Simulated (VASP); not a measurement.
# RbCl (Fm-3m) in VASP: a series of runs

RbCl is run at these levels: PBEsol+D3(BJ); tasks: single point.

Program: VASP 6.6.1. These are calculated values, not measurements. Logs are shortened: lines on timing, memory, paths and dates and some standing lists are left out, and cuts for length are marked.

## Step 1: The cell of the first run

Symmetry: Fm-3m, No. 225, cubic system. Conventional cell: a = 6.460 Å, b = 6.460 Å, c = 6.460 Å, α = 90.00°, β = 90.00°, γ = 90.00°. Rb (site symmetry m-3m) has 6 Cl at 3.23 Å within 4.2 Å. Within 4.2 Å of Cl (site symmetry m-3m) lie 6 Rb at 3.23 Å.

## Step 2: Single point, PBEsol+D3(BJ) (33.69 Å³/atom)

Input file INCAR:

```
ALGO     = Normal         # electronic algorithm
EDIFF    = 1E-6           # SCF threshold, eV
ENCUT    = 500            # plane-wave cutoff, eV
GGA      = PS             # functional
GGA_COMPAT= F            
ISIF     = 2              # what is computed and relaxed
ISMEAR   = 0              # smearing method
IVDW     = 12             # dispersion correction
LASPH    = T              # aspherical terms in the spheres
LCHARG   = F              # write CHGCAR
LREAL    = F              # projectors in reciprocal space
LWAVE    = F              # write WAVECAR
NBANDS   = 15             # bands
NELM     = 120            # most SCF steps
PREC     = Accurate       # precision mode
SIGMA    = 0.01           # smearing width, eV
```

Input file KPOINTS:

```
k-points
0
Gamma
  7 7 7
```

Input file POSCAR:

```
RbCl
1.0
    0.0000000000      3.2297513325      3.2297513325
    3.2297513325      0.0000000000      3.2297513325
    3.2297513325      3.2297513325      0.0000000000
Rb Cl
1 1
Direct
    0.0000000000      0.0000000000      0.0000000000
    0.5000000000      0.5000000000      0.5000000000
```

Potentials or basis: VASP PAW PBE potentials, release 64 (Rb_sv, Cl).

Run with:

```bash
$ cat potpaw_PBE.64/Rb_sv/POTCAR potpaw_PBE.64/Cl/POTCAR > POTCAR
$ mpirun -np 1 vasp_std > vasp.out
```

OUTCAR:

```text
EDIFF = 1E-6
   ENCUT = 500
   GGA = PS
   ISIF = 2
   ISMEAR = 0
   IVDW = 12
   LASPH = T
   LREAL = F
   NELM = 120
   PREC = Accurate
 IVDW          = 12

 ion  position               nearest neighbor table
   1  0.000  0.000  0.000-   2 3.23   2 3.23   2 3.23   2 3.23   2 3.23   2 3.23
   2  0.500  0.500  0.500-   1 3.23   1 3.23   1 3.23   1 3.23   1 3.23   1 3.23

  LATTYP: Found a face centered cubic cell.
 ALAT       =     6.4595026650

  Lattice vectors:

 A1 = (   0.0000000000,   3.2297513325,   3.2297513325)
 A2 = (   3.2297513325,   0.0000000000,   3.2297513325)
 A3 = (   3.2297513325,   3.2297513325,   0.0000000000)

Analysis of symmetry for initial positions (statically):
=====================================================================
 Subroutine PRICEL returns:
 Original cell was already a primitive cell.

 Routine SETGRP: Setting up the symmetry group for a
 face centered cubic supercell.

 Subroutine GETGRP returns: Found 48 space group operations
 (whereof 48 operations were pure point group operations)
 out of a pool of 48 trial point group operations.

The static configuration has the point symmetry O_h .

Analysis of symmetry for dynamics (positions and initial velocities):
=====================================================================
 Subroutine PRICEL returns:
 Original cell was already a primitive cell.

 Routine SETGRP: Setting up the symmetry group for a
 face centered cubic supercell.

 Subroutine GETGRP returns: Found 48 space group operations
 (whereof 48 operations were pure point group operations)
 out of a pool of 48 trial point group operations.

The dynamic configuration has the point symmetry O_h .

 Subroutine INISYM returns: Found 48 space group operations
 (whereof 48 operations are pure point group operations),
 and found     1 'primitive' translations

----------------------------------------------------------------------------------------

                                     Primitive cell

  volume of cell :      67.3810

  direct lattice vectors                    reciprocal lattice vectors
     0.000000000  3.229751332  3.229751332    -0.154810680  0.154810680  0.154810680
     3.229751332  0.000000000  3.229751332     0.154810680 -0.154810680  0.154810680
     3.229751332  3.229751332  0.000000000     0.154810680  0.154810680 -0.154810680

  length of vectors
     4.567558138  4.567558138  4.567558138     0.268139963  0.268139963  0.268139963

  position of ions in fractional coordinates (direct lattice)
     0.000000000  0.000000000  0.000000000
     0.500000000  0.500000000  0.500000000

  ion indices of the primitive-cell ions
   primitive index   ion index
                 1           1
                 2           2

----------------------------------------------------------------------------------------

 KPOINTS: k-points

Automatic generation of k-mesh.
 Grid dimensions read from file:
 generate k-points for:    7    7    7

 Generating k-lattice:

  Cartesian coordinates                     Fractional coordinates (reciprocal lattice)
    -0.022115811  0.022115811  0.022115811     0.142857143  0.000000000  0.000000000
     0.022115811 -0.022115811  0.022115811     0.000000000  0.142857143  0.000000000
     0.022115811  0.022115811 -0.022115811     0.000000000  0.000000000  0.142857143

  Length of vectors
     0.038305709  0.038305709  0.038305709

  Shift w.r.t. Gamma in fractional coordinates (k-lattice)
     0.000000000  0.000000000  0.000000000

 Subroutine IBZKPT returns following result:
 ===========================================

 Found     20 irreducible k-points:

 Following reciprocal coordinates:
            Coordinates               Weight
  0.000000  0.000000  0.000000      1.000000
  0.142857  0.000000  0.000000      8.000000
  0.285714  0.000000  0.000000      8.000000
  0.428571  0.000000  0.000000      8.000000
  0.142857  0.142857  0.000000      6.000000
  0.285714  0.142857  0.000000     24.000000
[... 12 lines left out ...]
 -0.428571  0.428571  0.142857     24.000000
 -0.285714  0.428571  0.142857     24.000000
   k-points           NKPTS =     20   k-points in BZ     NKDIM =     20   number of bands    NBANDS=     15
   number of dos      NEDOS =    301   number of ions     NIONS =      2
   total plane-waves  NPLWV =  46656
   dimension x,y,z NGX =    36 NGY =   36 NGZ =   36
   dimension x,y,z NGXF=    72 NGYF=   72 NGZF=   72
   ions per type =               1   1
   NGX,Y,Z   is equivalent  to a cutoff of  13.10, 13.10, 13.10 a.u.
   NGXF,Y,Z  is equivalent  to a cutoff of  26.21, 26.21, 26.21 a.u.
 SYSTEM =  unknown system
   PREC   = accura    normal or accurate (medium, high low for compatibility)
   ISTART =      0    job   : 0-new  1-cont  2-samecut
   ICHARG =      2    charge: 1-file 2-atom 10-const
   ISPIN  =      1    spin polarized calculation?
   LNONCOLLINEAR =      F non collinear calculations
   LSORBIT =      F    spin-orbit coupling
   LASPH  =      T    aspherical Exc in radial PAW
   ENCUT  =  500.0 eV  36.75 Ry    6.06 a.u.   8.33  8.33  8.33*2*pi/ulx,y,z
   NELM   =    120;   NELMIN=  2; NELMDL= -5     # of ELM steps
   EDIFF  = 0.1E-05   stopping-criterion for ELM
   LREAL  =      F    real-space projection
   EDIFFG = 0.1E-04   stopping-criterion for IOM
   NSW    =      0    number of steps for IOM
   IBRION =     -1    ionic relax: 0-MD 1-quasi-New 2-CG
   NFREE  =      0    steps in history (QN), initial steepest desc. (CG)
   ISIF   =      2    stress and relaxation
   ISYM   =      2    0-nonsym 1-usesym 2-fastsym
   POTIM  = 0.5000    time-step for ionic-motion
   TEBEG  =    0.0;   TEEND  =   0.0 temperature during run
   PSTRESS=    0.0 pullay stress
   NELECT =      16.0000    total number of electrons
   NUPDOWN=      -1.0000    fix difference up-down
   EMIN   =  10.00;   EMAX   =-10.00  energy-range for DOS
   EFERMI =   0.00;   METHOD = LEGACY
   ISMEAR =     0;   SIGMA  =   0.01  broadening in eV -4-tet -1-fermi 0-gaus
   EFERMI_NEDOS =   21; number of points for ismear=-14 and -15
   IALGO  =     38    algorithm
   IMIX   =      4    mixing-type and parameters
     AMIX     =   0.40;   BMIX     =  1.00
     AMIX_MAG =   1.60;   BMIX_MAG =  1.00
  volume/ion in A,a.u.               =      33.69       227.35
  Fermi-wavevector in a.u.,A,eV,Ry     =   1.013761  1.915731 13.982872  1.027712
  Thomas-Fermi vector in A             =   2.146949
   LORBIT       =      0    0 simple, 1 ext, 2 COOP (PROOUT), +10 PAW based schemes
   GGA     = PS    functional components
   LHFCALC =     F    Hartree Fock is set to
   AEXX    =    0.0000 exact exchange contribution
   IVDW    =    12    specifies the selected vdW correction
   LEPSILON=     F    determine dielectric tensor
   LRPA    =     F    only Hartree local field effects (RPA)
 non-spin polarized calculation
 Gauss-broadening in eV      SIGMA  =   0.01
  energy-cutoff  :      500.00
  volume of cell :       67.38
 maximum number of plane-waves:      1729
 NGX is ok and might be reduce to    36

 number of electron      15.9999999 magnetization

 Free energy of the ion-electron system (eV)
  ---------------------------------------------------
  ext. energy  EPLUGINS =         0.00000000
  ---------------------------------------------------
  free energy    TOTEN  =        -6.88797706 eV

  energy without entropy =       -6.88797706  energy(sigma->0) =       -6.88797706

 E-fermi :  -1.5729     XC(G=0):  -7.7673

 val. band max:       -1.7344431768   @ k =   0.0000   0.0000   0.0000
 cond. band min:       3.2752592168   @ k =   0.0000   0.0000   0.0000
 fundamental gap:      5.0097023936
 Fermi energy:        -1.5729101213

 k-point     1 :       0.0000    0.0000    0.0000
  band No.  band energies     occupation
      1     -25.4834      2.00000
      2     -13.7576      2.00000
      3      -9.5433      2.00000
      4      -9.5433      2.00000
      5      -9.5433      2.00000
      6      -1.7344      2.00000
      7      -1.7344      2.00000
      8      -1.7344      2.00000
      9       3.2753      0.00000
     10       6.1917      0.00000
     11       6.1917      0.00000
     12       6.1917      0.00000
     13       7.2141      0.00000
     14       7.2141      0.00000
     15      10.3307      0.00000

 k-point     2 :       0.1429    0.0000    0.0000
  band No.  band energies     occupation
      1     -25.4793      2.00000
      2     -13.7738      2.00000
      3      -9.5458      2.00000
      4      -9.5458      2.00000
      5      -9.5350      2.00000
      6      -1.9607      2.00000
      7      -1.8157      2.00000
      8      -1.8157      2.00000
      9       3.7767      0.00000
     10       6.0439      0.00000
     11       6.4631      0.00000
     12       6.4631      0.00000
     13       7.5488      0.00000
     14       7.5488      0.00000
     15      11.1900      0.00000

 k-point     3 :       0.2857    0.0000    0.0000
  band No.  band energies     occupation
      1     -25.4700      2.00000
      2     -13.8100      2.00000
      3      -9.5515      2.00000
      4      -9.5515      2.00000
      5      -9.5167      2.00000
      6      -2.3867      2.00000
      7      -1.9883      2.00000
      8      -1.9883      2.00000
      9       4.9259      0.00000
     10       5.9930      0.00000
     11       7.2366      0.00000
     12       7.2366      0.00000
     13       8.4354      0.00000
     14       8.4354      0.00000
     15      11.8973      0.00000

 k-point     4 :       0.4286    0.0000    0.0000
  band No.  band energies     occupation
      1     -25.4625      2.00000
      2     -13.8386      2.00000
      3      -9.5560      2.00000
      4      -9.5560      2.00000
      5      -9.5025      2.00000
      6      -2.6757      2.00000
      7      -2.1183      2.00000
      8      -2.1183      2.00000
      9       5.9038      0.00000
     10       6.2472      0.00000
     11       8.2857      0.00000
     12       8.2857      0.00000
     13       9.4756      0.00000
     14       9.4756      0.00000
     15      10.7993      0.00000
[... 235 lines left out ...]
 k-point    18 :      -0.4286    0.2857    0.1429
  band No.  band energies     occupation
      1     -25.4584      2.00000
      2     -13.7848      2.00000
      3      -9.6911      2.00000
      4      -9.6604      2.00000
      5      -9.5300      2.00000
      6      -2.4133      2.00000
      7      -2.0850      2.00000
      8      -1.9835      2.00000
      9       5.7273      0.00000
     10       6.1369      0.00000
     11       7.8906      0.00000
     12       8.5333      0.00000
     13       9.0741      0.00000
     14       9.7726      0.00000
     15      10.3614      0.00000

 k-point    19 :      -0.4286    0.4286    0.1429
  band No.  band energies     occupation
      1     -25.4563      2.00000
      2     -13.7400      2.00000
      3      -9.7939      2.00000
      4      -9.7026      2.00000
      5      -9.5777      2.00000
      6      -2.1616      2.00000
      7      -2.0277      2.00000
      8      -1.8946      2.00000
      9       4.9135      0.00000
     10       6.5461      0.00000
     11       7.6269      0.00000
     12       8.6359      0.00000
     13       8.9853      0.00000
     14       9.8978      0.00000
     15      10.5078      0.00000

 k-point    20 :      -0.2857    0.4286    0.1429
  band No.  band energies     occupation
      1     -25.4556      2.00000
      2     -13.7527      2.00000
      3      -9.7860      2.00000
      4      -9.7163      2.00000
      5      -9.5338      2.00000
      6      -2.2647      2.00000
      7      -1.9950      2.00000
      8      -1.9942      2.00000
      9       5.5801      0.00000
     10       6.3104      0.00000
     11       7.7751      0.00000
     12       7.9151      0.00000
     13       9.7064      0.00000
     14       9.8619      0.00000
     15      10.9740      0.00000

------------------------ aborting loop because EDIFF is reached ----------------------------------------

 Edisp (eV)   -0.39968

 E8    (eV) :    -0.2822

  FORCE on cell =-STRESS in cart. coord.  units (eV):
  Direction    XX          YY          ZZ          XY          YZ          ZX
  --------------------------------------------------------------------------------------
  -------------------------------------------------------------------------------------
  Total      -0.11942    -0.11942    -0.11942     0.00000     0.00000    -0.00000
  in kB      -2.83952    -2.83952    -2.83952     0.00000     0.00000    -0.00000
  external pressure =       -2.84 kB  Pullay stress =        0.00 kB

 VOLUME and BASIS-vectors are now :
 -----------------------------------------------------------------------------
  energy-cutoff  :      500.00
  volume of cell :       67.38
      direct lattice vectors                 reciprocal lattice vectors
     0.000000000  3.229751332  3.229751332    -0.154810680  0.154810680  0.154810680
     3.229751332  0.000000000  3.229751332     0.154810680 -0.154810680  0.154810680
     3.229751332  3.229751332  0.000000000     0.154810680  0.154810680 -0.154810680

 POSITION                                       TOTAL-FORCE (eV/Angst)
 -----------------------------------------------------------------------------------
      0.00000      0.00000      0.00000         0.000000      0.000000     -0.000000
      3.22975      3.22975      3.22975        -0.000000     -0.000000      0.000000
 -----------------------------------------------------------------------------------
    total drift:                                0.000000      0.000000      0.000000

  FREE ENERGIE OF THE ION-ELECTRON SYSTEM (eV)
  ---------------------------------------------------
  free  energy   TOTEN  =        -7.2876611501 eV

  energy  without entropy=       -7.2876611501  energy(sigma->0) =       -7.28766115
```

It took 19 s on 1 thread of Intel Xeon 8259CL, shared host; peak memory 0.21 GiB.

What came out:

- Free energy: -7.2877 eV
- Pressure: -0.3 GPa
- Band gap on the k mesh: 5.01 eV
- Dispersion energy per atom: -0.200 eV

Caveat: the PAW data sets were made with another functional, which shifts forces and pressure a little.

## Step 3: Single point, PBEsol+D3(BJ) (34.39 Å³/atom)

This run uses another cell than the first one, of 34.39 Å³/atom.

Input file INCAR:

```
SYSTEM = RbCl
PREC = Accurate
ENCUT = 500
EDIFF = 1E-6
ISMEAR = 0
SIGMA = 0.01
LREAL = .FALSE.
LASPH = .TRUE.
NELM = 120
ALGO = Normal
ISIF = 2
LWAVE = .FALSE.
LCHARG = .TRUE.
GGA = PS
IVDW = 12
LELF = .TRUE.
LVHAR = .TRUE.
NBANDS = 15
GGA_COMPAT = .FALSE.
```

Input file KPOINTS:

```
regular mesh
0
G
  7 7 7
  0 0 0
```

Input file POSCAR:

```
RbCl
1.0
    0.0000000000      3.2520261836      3.2520261836
    3.2520261836      0.0000000000      3.2520261836
    3.2520261836      3.2520261836      0.0000000000
Rb Cl
1 1
Direct
    0.0000000000      0.0000000000      0.0000000000
    0.5000000000      0.5000000000      0.5000000000
```

Potentials or basis: VASP PAW PBE potentials, release 64 (Rb_sv, Cl).

Run with:

```bash
$ cat potpaw_PBE.64/Rb_sv/POTCAR potpaw_PBE.64/Cl/POTCAR > POTCAR
$ mpirun -np 1 vasp_std > vasp.out
```

Wall time 22 s (1 thread of Intel Xeon 8259CL, shared host); peak memory 0.21 GiB.

It converged, with:

```
Free energy                : -7.2839 eV
Pressure                   : -0.6 GPa
Band gap on the k mesh     : 4.95 eV
Dispersion energy per atom : -0.196 eV
```

Levels at points of the mesh, in eV from the valence-band top:
```csv
k point,band 6,band 7,band 8,band 9,band 10,band 11
"(0.00, 0.00, 0.00)",0.00,0.00,0.00,4.95,7.92,7.92
```

Caveat: the PAW data sets were made with another functional, which shifts forces and pressure a little; an odd mesh through Γ misses points on the zone boundary, where band edges can lie.
